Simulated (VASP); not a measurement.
# Cd3S5 (P6/mmm) in VASP: further runs

The runs below take Cd3S5 through single point, with PBE.

Program: VASP 6.6.1. These are calculated values, not measurements. Logs are shortened: lines on timing, memory, paths and dates and some standing lists are left out, and cuts for length are marked.

## (1) The cell of the first run

It takes space group P6/mmm (No. 191, hexagonal). Conventional cell: a = 6.942 Å, b = 6.942 Å, c = 5.543 Å, α = 90.00°, β = 90.00°, γ = 120.00°. Within 3.5 Å of Cd (site symmetry mmm) lie 6 S at 2.62 to 3.47 Å and 4 Cd at 3.47 Å. S (site symmetry 3m) has 1 S at 2.18 Å and 3 Cd at 2.62 Å within 2.9 Å. Within 4.6 Å of S (site symmetry 6/mmm) lie 6 Cd at 3.47 Å and 12 S at 4.35 Å.

The cell was generated, and may not be a known phase.

## (2) Single point, PBE

The input, INCAR:

```
PREC = Accurate ; ENCUT = 500
EDIFF = 1E-6 ; ISMEAR = 0
SIGMA = 0.2 ; LREAL = False
LASPH = True ; NELM = 120
ALGO = Normal ; ISIF = 2
LWAVE = False ; LCHARG = True
GGA = PE ; LELF = True
LVHAR = True ; NBANDS = 43
GGA_COMPAT = False
```

The input, KPOINTS:

```
Automatic mesh
0
Gamma
  3 3 3
```

The input, POSCAR:

```
Cd3S5
1.0
    6.9420802988      0.0000000029      0.0000000000
   -3.4710401519      6.0120178924      0.0000000000
    0.0000000000      0.0000000000      5.5427167475
Cd S
3 5
Direct
    0.5000000000      0.0000000000      0.5000000000
    0.0000000000      0.5000000000      0.5000000000
    0.5000000000      0.5000000000      0.5000000000
    0.3333333333      0.6666666667      0.1968132745
    0.3333333333      0.6666666667      0.8031867255
    0.6666666667      0.3333333333      0.8031867255
    0.6666666667      0.3333333333      0.1968132745
    0.0000000000      0.0000000000      0.5000000000
```

Potentials or basis: VASP PAW PBE potentials, release 64 (Cd, S).

Run with:

```sh
$ cat potpaw_PBE.64/Cd/POTCAR potpaw_PBE.64/S/POTCAR > POTCAR
$ mpirun -np 1 vasp_std > vasp.out
```

OUTCAR:

```text
PREC = Accurate
   ENCUT = 500
   EDIFF = 1E-6
   ISMEAR = 0
   LREAL = False
   LASPH = True
   NELM = 120
   ISIF = 2
   GGA = PE

 ion  position               nearest neighbor table
   1  0.500  0.000  0.500-   4 2.62   5 2.62   6 2.62   7 2.62   3 3.47   3 3.47   2 3.47   2 3.47

   2  0.000  0.500  0.500-   4 2.62   5 2.62   6 2.62   7 2.62   1 3.47   1 3.47   3 3.47   3 3.47

   3  0.500  0.500  0.500-   4 2.62   5 2.62   6 2.62   7 2.62   1 3.47   1 3.47   2 3.47   2 3.47

   4  0.333  0.667  0.197-   5 2.18   1 2.62   2 2.62   3 2.62
   5  0.333  0.667  0.803-   4 2.18   1 2.62   2 2.62   3 2.62
   6  0.667  0.333  0.803-   7 2.18   1 2.62   2 2.62   3 2.62
   7  0.667  0.333  0.197-   6 2.18   1 2.62   2 2.62   3 2.62
   8  0.000  0.000  0.500-

  LATTYP: Found a hexagonal cell.
 ALAT       =     6.9420802988
 C/A-ratio  =     0.7984230244

  Lattice vectors:

 A1 = (   6.9420802988,   0.0000000029,   0.0000000000)
 A2 = (  -3.4710401519,   6.0120178924,   0.0000000000)
 A3 = (   0.0000000000,   0.0000000000,   5.5427167475)

Analysis of symmetry for initial positions (statically):
=====================================================================
 Subroutine PRICEL returns:
 Original cell was already a primitive cell.

 Routine SETGRP: Setting up the symmetry group for a
 hexagonal supercell.

 Subroutine GETGRP returns: Found 24 space group operations
 (whereof 24 operations were pure point group operations)
 out of a pool of 24 trial point group operations.

The static configuration has the point symmetry D_6h.

Analysis of symmetry for dynamics (positions and initial velocities):
=====================================================================
 Subroutine PRICEL returns:
 Original cell was already a primitive cell.

 Routine SETGRP: Setting up the symmetry group for a
 hexagonal supercell.

 Subroutine GETGRP returns: Found 24 space group operations
 (whereof 24 operations were pure point group operations)
 out of a pool of 24 trial point group operations.

The dynamic configuration has the point symmetry D_6h.

 Subroutine INISYM returns: Found 24 space group operations
 (whereof 24 operations are pure point group operations),
 and found     1 'primitive' translations

----------------------------------------------------------------------------------------

                                     Primitive cell

  volume of cell :     231.3303

  direct lattice vectors                    reciprocal lattice vectors
     6.942080299  0.000000003  0.000000000     0.144049040  0.083166752  0.000000000
    -3.471040152  6.012017892  0.000000000    -0.000000000  0.166333504  0.000000000
     0.000000000  0.000000000  5.542716748     0.000000000  0.000000000  0.180416941

  length of vectors
     6.942080299  6.942080299  5.542716748     0.166333504  0.166333504  0.180416941

  position of ions in fractional coordinates (direct lattice)
     0.500000000  0.000000000  0.500000000
     1.000000000  0.500000000  0.500000000
     0.500000000  0.500000000  0.500000000
     0.333333333  0.666666667  0.196813275
     0.333333333  0.666666667  0.803186725
     0.666666667  0.333333333  0.803186725
     0.666666667  0.333333333  0.196813275
     0.000000000  0.000000000  0.500000000

  ion indices of the primitive-cell ions
   primitive index   ion index
                 1           1
                 2           2
                 3           3
                 4           4
                 5           5
                 6           6
                 7           7
                 8           8

----------------------------------------------------------------------------------------

 KPOINTS: Automatic mesh

Automatic generation of k-mesh.
 Grid dimensions read from file:
 generate k-points for:    3    3    3

 Generating k-lattice:

  Cartesian coordinates                     Fractional coordinates (reciprocal lattice)
     0.048016347  0.027722251  0.000000000     0.333333333  0.000000000  0.000000000
    -0.000000000  0.055444501  0.000000000     0.000000000  0.333333333  0.000000000
     0.000000000  0.000000000  0.060138980     0.000000000  0.000000000  0.333333333

  Length of vectors
     0.055444501  0.055444501  0.060138980

  Shift w.r.t. Gamma in fractional coordinates (k-lattice)
     0.000000000  0.000000000  0.000000000

 Subroutine IBZKPT returns following result:
 ===========================================

 Found      6 irreducible k-points:

 Following reciprocal coordinates:
            Coordinates               Weight
  0.000000  0.000000  0.000000      1.000000
  0.333333  0.000000  0.000000      6.000000
  0.333333  0.333333  0.000000      2.000000
  0.000000  0.000000  0.333333      2.000000
  0.333333  0.000000  0.333333     12.000000
  0.333333  0.333333  0.333333      4.000000
   k-points           NKPTS =      6   k-points in BZ     NKDIM =      6   number of bands    NBANDS=     43
   number of dos      NEDOS =    301   number of ions     NIONS =      8
   total plane-waves  NPLWV = 116640
   dimension x,y,z NGX =    54 NGY =   54 NGZ =   40
   dimension x,y,z NGXF=   108 NGYF=  108 NGZF=   80
   ions per type =               3   5
   NGX,Y,Z   is equivalent  to a cutoff of  12.93, 12.93, 12.00 a.u.
   NGXF,Y,Z  is equivalent  to a cutoff of  25.86, 25.86, 23.99 a.u.
 SYSTEM =  unknown system
   PREC   = accura    normal or accurate (medium, high low for compatibility)
   ISTART =      0    job   : 0-new  1-cont  2-samecut
   ICHARG =      2    charge: 1-file 2-atom 10-const
   ISPIN  =      1    spin polarized calculation?
   LNONCOLLINEAR =      F non collinear calculations
   LSORBIT =      F    spin-orbit coupling
   LASPH  =      T    aspherical Exc in radial PAW
   ENCUT  =  500.0 eV  36.75 Ry    6.06 a.u.  12.66 12.66 10.11*2*pi/ulx,y,z
   NELM   =    120;   NELMIN=  2; NELMDL= -5     # of ELM steps
   EDIFF  = 0.1E-05   stopping-criterion for ELM
   LREAL  =      F    real-space projection
   EDIFFG = 0.1E-04   stopping-criterion for IOM
   NSW    =      0    number of steps for IOM
   IBRION =     -1    ionic relax: 0-MD 1-quasi-New 2-CG
   NFREE  =      0    steps in history (QN), initial steepest desc. (CG)
   ISIF   =      2    stress and relaxation
   ISYM   =      2    0-nonsym 1-usesym 2-fastsym
   POTIM  = 0.5000    time-step for ionic-motion
   TEBEG  =    0.0;   TEEND  =   0.0 temperature during run
   PSTRESS=    0.0 pullay stress
   NELECT =      66.0000    total number of electrons
   NUPDOWN=      -1.0000    fix difference up-down
   EMIN   =  10.00;   EMAX   =-10.00  energy-range for DOS
   EFERMI =   0.00;   METHOD = LEGACY
   ISMEAR =     0;   SIGMA  =   0.20  broadening in eV -4-tet -1-fermi 0-gaus
   EFERMI_NEDOS =   21; number of points for ismear=-14 and -15
   IALGO  =     38    algorithm
   IMIX   =      4    mixing-type and parameters
     AMIX     =   0.40;   BMIX     =  1.00
     AMIX_MAG =   1.60;   BMIX_MAG =  1.00
  volume/ion in A,a.u.               =      28.92       195.14
  Fermi-wavevector in a.u.,A,eV,Ry     =   1.077735  2.036624 15.803337  1.161513
  Thomas-Fermi vector in A             =   2.213655
   LORBIT       =      0    0 simple, 1 ext, 2 COOP (PROOUT), +10 PAW based schemes
   GGA     = PE    functional components
   LHFCALC =     F    Hartree Fock is set to
   AEXX    =    0.0000 exact exchange contribution
   IVDW    =     0    specifies the selected vdW correction
   LEPSILON=     F    determine dielectric tensor
   LRPA    =     F    only Hartree local field effects (RPA)
 non-spin polarized calculation
 Gauss-broadening in eV      SIGMA  =   0.20
  energy-cutoff  :      500.00
  volume of cell :      231.33
 maximum number of plane-waves:      5882
 NGX is ok and might be reduce to    50

 number of electron      66.0000012 magnetization

 Free energy of the ion-electron system (eV)
  ---------------------------------------------------
  ext. energy  EPLUGINS =         0.00000000
  ---------------------------------------------------
  free energy    TOTEN  =       -21.79736842 eV

  energy without entropy =      -21.64562423  energy(sigma->0) =      -21.72149632

 E-fermi :   0.9922     XC(G=0):  -8.1713

 val. band max:        0.9507822319   @ k =   0.3333   0.3333   0.0000
 cond. band min:       0.9996129483   @ k =   0.3333   0.0000   0.0000
 fundamental gap:      0.0488307164
 Fermi energy:         0.9922293435

 k-point     1 :       0.0000    0.0000    0.0000
  band No.  band energies     occupation
      1     -13.8188      2.00000
      2     -13.4246      2.00000
      3     -10.9155      2.00000
      4     -10.3514      2.00000
      5      -9.3952      2.00000
      6      -8.3843      2.00000
[... 35 lines left out ...]
     42       7.1812      0.00000
     43       7.1813      0.00000

 k-point     2 :       0.3333    0.0000    0.0000
  band No.  band energies     occupation
      1     -13.7388      2.00000
      2     -13.5117      2.00000
      3     -10.8176      2.00000
      4     -10.4982      2.00000
      5      -9.3679      2.00000
      6      -8.2158      2.00000
[... 35 lines left out ...]
     42       6.4015      0.00000
     43       7.2715      0.00000

 k-point     3 :       0.3333    0.3333    0.0000
  band No.  band energies     occupation
      1     -13.6270      2.00000
      2     -13.6270      2.00000
      3     -10.6694      2.00000
      4     -10.6694      2.00000
      5      -9.3540      2.00000
      6      -7.9574      2.00000
[... 35 lines left out ...]
     42       7.0449      0.00000
     43       7.5571      0.00000

 k-point     4 :       0.0000    0.0000    0.3333
  band No.  band energies     occupation
      1     -13.5318      2.00000
      2     -13.3882      2.00000
      3     -11.4090      2.00000
      4     -10.8842      2.00000
      5      -9.3867      2.00000
      6      -7.7157      2.00000
[... 35 lines left out ...]
     42       7.7274      0.00000
     43       7.7274      0.00000

 k-point     5 :       0.3333    0.0000    0.3333
  band No.  band energies     occupation
      1     -13.4973      2.00000
      2     -13.4145      2.00000
      3     -11.3112      2.00000
      4     -11.0111      2.00000
      5      -9.3610      2.00000
      6      -7.8147      2.00000
[... 35 lines left out ...]
     42       6.8773      0.00000
     43       7.1694      0.00000

 k-point     6 :       0.3333    0.3333    0.3333
  band No.  band energies     occupation
      1     -13.4538      2.00000
      2     -13.4538      2.00000
      3     -11.1681      2.00000
      4     -11.1681      2.00000
      5      -9.3485      2.00000
      6      -7.8023      2.00000
[... 35 lines left out ...]
     42       6.5706      0.00000
     43       6.5706      0.00000

------------------------ aborting loop because EDIFF is reached ----------------------------------------

  FORCE on cell =-STRESS in cart. coord.  units (eV):
  Direction    XX          YY          ZZ          XY          YZ          ZX
  --------------------------------------------------------------------------------------
  -------------------------------------------------------------------------------------
  Total        0.6514025      0.6514025     -0.1641459      0.0000000     -0.0000000      0.0000000
  in kB        4.5115672      4.5115672     -1.1368630      0.0000000     -0.0000000      0.0000000
  external PRESSURE =       2.6287571 kB  Pullay stress =       0.0000000 kB

 VOLUME and BASIS-vectors are now :
 -----------------------------------------------------------------------------
  energy-cutoff  :      500.00
  volume of cell :      231.33
      direct lattice vectors                 reciprocal lattice vectors
     6.942080299  0.000000003  0.000000000     0.144049040  0.083166752  0.000000000
    -3.471040152  6.012017892  0.000000000    -0.000000000  0.166333504  0.000000000
     0.000000000  0.000000000  5.542716748     0.000000000  0.000000000  0.180416941

 POSITION                                       TOTAL-FORCE (eV/Angst)
 -----------------------------------------------------------------------------------
      3.47104      0.00000      2.77136        -0.000000      0.000000      0.000000
     -1.73552      3.00601      2.77136        -0.000000      0.000000      0.000000
      1.73552      3.00601      2.77136        -0.000000      0.000000      0.000000
     -0.00000      4.00801      1.09088         0.000000      0.000000     -0.060730
     -0.00000      4.00801      4.45184        -0.000000     -0.000000      0.060730
      3.47104      2.00401      4.45184         0.000000     -0.000000      0.060730
      3.47104      2.00401      1.09088         0.000000      0.000000     -0.060730
      0.00000      0.00000      2.77136        -0.000000      0.000000      0.000000
 -----------------------------------------------------------------------------------
    total drift:                                0.000000      0.000000      0.000000

  FREE ENERGIE OF THE ION-ELECTRON SYSTEM (eV)
  ---------------------------------------------------
  free  energy   TOTEN  =       -21.7973684243 eV

  energy  without entropy=      -21.6456242251  energy(sigma->0) =      -21.72149632
```

It took 81 s on 1 thread of Intel Xeon (Emerald Rapids), shared host; peak memory 0.34 GiB.

What came out:

```
Free energy            : -21.7974 eV
Pressure               : 0.3 GPa
Largest force          : 0.061 eV/Å
Band gap on the k mesh : zero (bands 33 and 34 overlap by 0.31 eV)
```

Forces on the atoms (eV/Å):
```
Cd   0.000  0.000  0.000
Cd   0.000  0.000  0.000
Cd   0.000  0.000  0.000
S    0.000  0.000 -0.061
S    0.000  0.000  0.061
S    0.000  0.000  0.061
S    0.000  0.000 -0.061
S    0.000  0.000  0.000
```

Caveat: the k points lie up to 0.38 Å⁻¹ apart; semilocal functionals underestimate gaps, and a narrow one can read as zero.

[end of part 1 of 2]

The gap in the log of VASP goes by the Fermi energy; the results here count the filled bands.